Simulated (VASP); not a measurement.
## TiAlF: relaxation of cell and atoms with PBE

TiAlF:

```
CELL_PARAMETERS angstrom
3.55807 0.00000 0.00000
0.00000 3.55807 0.00000
0.00000 0.00000 7.27195
ATOMIC_POSITIONS crystal
Ti 0.00000 0.50000 0.70613
Ti 0.50000 0.00000 0.29387
Al 0.50000 0.50000 0.00000
Al 0.00000 0.00000 0.00000
F 0.00000 0.50000 0.42506
F 0.50000 0.00000 0.57494
```

The cell was generated, and may not be a known phase.

```yaml
Program: VASP 6.6.1
Task: relaxation of cell and atoms
Functional: PBE
Potentials_or_basis: VASP PAW PBE potentials, release 64 (Ti_sv, Al, F)
Cutoff: 600 eV
k_mesh: 6 × 6 × 4
Occupations: gaussian, width 0.1 eV
Spin: collinear spin
Starting_moments: "[0.18, 0.18, 0.0, 0.0, 0.0, 0.0] μB"
Dipole_correction: no
Further_INCAR_settings: ALGO = Normal; EDIFF = 1e-07; IBRION = 2; EDIFFG = -0.04; NSW = 90; ISIF = 3
```

```json
{
 "Energy gained by relaxing": "0.1 meV/atom",
 "Ionic steps": "2",
 "Pressure after relaxing": "-0.2 GPa",
 "Largest force after relaxing": "0.024 eV/Å",
 "Net moment": "0.64 μB per cell",
 "Site moments": "Ti +0.24; Al -0.00; F +0.00 μB",
 "Valence electrons inside the program's atomic spheres": "Ti 10.07; Al 0.89; F 6.07"
}
```

Forces on the atoms (eV/Å):
```
Ti   0.000  0.000 -0.014
Ti   0.000  0.000  0.014
Al   0.000  0.000  0.000
Al   0.000  0.000  0.000
F    0.000  0.000 -0.024
F    0.000  0.000  0.024
```

Stress tensor (GPa, compression positive):
```
-0.25  0.00  0.00
 0.00 -0.25  0.00
 0.00  0.00 -0.04
```

Step by step:
```csv
step,energy change (eV),largest force (eV/Å),pressure (GPa),volume (Å³)
1,0.0000,0.0465,0.00,92.06
2,-0.0008,0.0242,-0.18,92.06
```

Final structure:
```
Ti Al F
1.0
     3.55409    0.00000    0.00000
     0.00000    3.55409    0.00000
     0.00000    0.00000    7.28780
Ti Al F
2 2 2
Direct
  0.00000 0.50000 0.70603
  0.50000 0.00000 0.29397
  0.50000 0.50000 0.00000
  0.00000 0.00000 0.00000
  0.00000 0.50000 0.42475
  0.50000 0.00000 0.57525
```

Levels at points of the mesh, in eV from the Fermi level:
Spin up:
| k point | band 20 | band 21 | band 22 | band 23 | band 24 | band 25 |
| --- | --- | --- | --- | --- | --- | --- |
| (0.00, 0.00, 0.00) | -0.95 | -0.66 | -0.45 | -0.45 | -0.07 | 0.49 |
| (0.50, 0.00, 0.00) | -1.32 | -0.23 | -0.23 | 0.20 | 0.20 | 0.92 |
| (0.50, 0.50, 0.00) | -3.66 | -0.78 | -0.78 | 0.29 | 0.29 | 1.15 |
| (0.00, 0.00, 0.50) | -1.13 | -0.53 | -0.48 | -0.48 | 0.23 | 0.60 |
| (0.50, 0.00, 0.50) | -1.63 | -0.15 | -0.15 | 0.36 | 0.36 | 0.74 |
| (0.50, 0.50, 0.50) | -3.41 | -0.87 | -0.87 | -0.06 | -0.06 | 1.15 |
Spin down:
```csv
k point,band 18,band 19,band 20,band 21,band 22,band 23,band 24,band 25,band 26
"(0.00, 0.00, 0.00)",-2.79,-1.15,-0.70,-0.47,-0.33,-0.33,0.18,0.70,0.70
"(0.50, 0.00, 0.00)",-6.04,-1.20,-1.20,0.00,0.00,0.38,0.38,1.08,1.08
"(0.50, 0.50, 0.00)",-3.70,-3.59,-3.59,-0.64,-0.64,0.44,0.44,1.43,1.43
"(0.00, 0.00, 0.50)",-3.44,-0.98,-0.89,-0.35,-0.35,-0.29,0.46,0.80,0.80
"(0.50, 0.00, 0.50)",-5.78,-1.50,-1.50,0.09,0.09,0.55,0.55,0.89,0.89
"(0.50, 0.50, 0.50)",-3.61,-3.36,-3.36,-0.73,-0.73,0.10,0.10,1.43,1.43
```

Run time: 6.3 min on 1 thread of Intel(R) Xeon(R) Platinum 8488C (Sapphire Rapids) (shared host), peak memory 0.32 GiB.

Caveat: a moment this small can come from the mesh or the smearing.
